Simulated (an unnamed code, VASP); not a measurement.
SiO2: VASP beside the unnamed code

The input INCAR:

```
  PREC = Accurate
  ENCUT = 520
  EDIFF = 1E-6
  ISMEAR = 0
  SIGMA = 0.02
  LREAL = False
  LASPH = True
  NELM = 100
  ALGO = Normal
  ISIF = 2
  LWAVE = False
  LCHARG = False
  GGA = PE
  NBANDS = 44
```

File KPOINTS:

```
Automatic mesh
0
Gamma
  6 6 6
```

The input POSCAR:

```
SiO2
1.0
   -4.5503075814      4.5503075814      2.6628761947
    4.5503075814     -4.5503075814      2.6628761947
    4.4509959319      4.4509959319     -2.6628761947
Si O
4 8
Direct
    0.1770689274      0.1770689274      0.3541378548
    0.8221831732      0.1778168268      0.0000000000
    0.1778168268      0.8221831732      0.0000000000
    0.8229310726      0.8229310726      0.6458621452
    0.5000000000      0.5000000000      0.5000000000
    0.0000000000      0.5000000000      0.0000000000
    0.5000000000      0.0000000000      0.0000000000
    0.0000000000      0.0000000000      0.5000000000
    0.0003799187      0.2098954744      0.2102753932
    0.7901045256     -0.0003799187      0.7897246068
    0.2098954744      0.0003799187      0.2102753932
   -0.0003799187      0.7901045256      0.7897246068
```

Input for the unnamed code:

```yaml
crystal:
  lattice:
    - [-4.5503075814, 4.5503075814, 2.6628761947]
    - [4.5503075814, -4.5503075814, 2.6628761947]
    - [4.4509959319, 4.4509959319, -2.6628761947]
  atoms:
    - { symbol: Si, position: [0.1770689274, 0.1770689274, 0.3541378548] }
    - { symbol: Si, position: [0.8221831732, 0.1778168268, 0.0] }
    - { symbol: Si, position: [0.1778168268, 0.8221831732, 0.0] }
    - { symbol: Si, position: [0.8229310726, 0.8229310726, 0.6458621452] }
    - { symbol: O, position: [0.5, 0.5, 0.5] }
    - { symbol: O, position: [0.0, 0.5, 0.0] }
    - { symbol: O, position: [0.5, 0.0, 0.0] }
    - { symbol: O, position: [0.0, 0.0, 0.5] }
    - { symbol: O, position: [0.0003799187, 0.2098954744, 0.2102753932] }
    - { symbol: O, position: [0.7901045256, -0.0003799187, 0.7897246068] }
    - { symbol: O, position: [0.2098954744, 0.0003799187, 0.2102753932] }
    - { symbol: O, position: [-0.0003799187, 0.7901045256, 0.7897246068] }
basis:
  ecutwfc: 420
kpoints:
  mp_grid: { grid: [6, 6, 6] }
hamiltonian:
  xc: pbe
scf:
  occupations: { method: gaussian, width: 0.02 }
  mixing: { preconditioner: kerker_dos }
output:
  forces: true
  eigenvalues: true
  stress: true
```

Alike in both runs: task single point; functional PBE; k mesh 6 × 6 × 6; occupations gaussian, width 0.02 eV; no spin polarisation.

```csv
,VASP,unnamed code
version,VASP 6.6.1,unnamed code
potentials or method,"VASP PAW PBE potentials, release 64 (Si, O)","scalar-relativistic, plane waves, PAW"
plane-wave cutoff (eV),520,420
valence electrons in the cell,64,64
```

```tsv
	VASP	unnamed code	unnamed code less VASP
gap on the k mesh at the Fermi level (eV)	5.30	5.30	+0.002
pressure (GPa)	-1.2	-1.2	-0.03
traceless stress, the component that is largest in VASP (GPa)	-0.88	-0.86	+0.022
rms of the force components (eV/Å)	0.010	0.000	-0.0098
```

Atom by atom the forces differ by 0.010 eV/Å (rms over components).

Run times:

|  | VASP | unnamed code |
| --- | --- | --- |
| wall time | not given | 20 s |
| run on | 1 core | 2 threads |
| processor | Intel Xeon 6975P-C (Granite Rapids) | Arm Neoverse N1 |
| launch command | `mpirun -np 1 vasp_std > vasp.out` | `dft run input.yaml --threads 2 --pin off --max-ram 5120MiB --backend cpu --events-out ev --progress --plain --runs-dir out` |

Each time is that of a single run on a shared host, so it is rough. A time includes anything else that the run computed. The unnamed code was a development build.
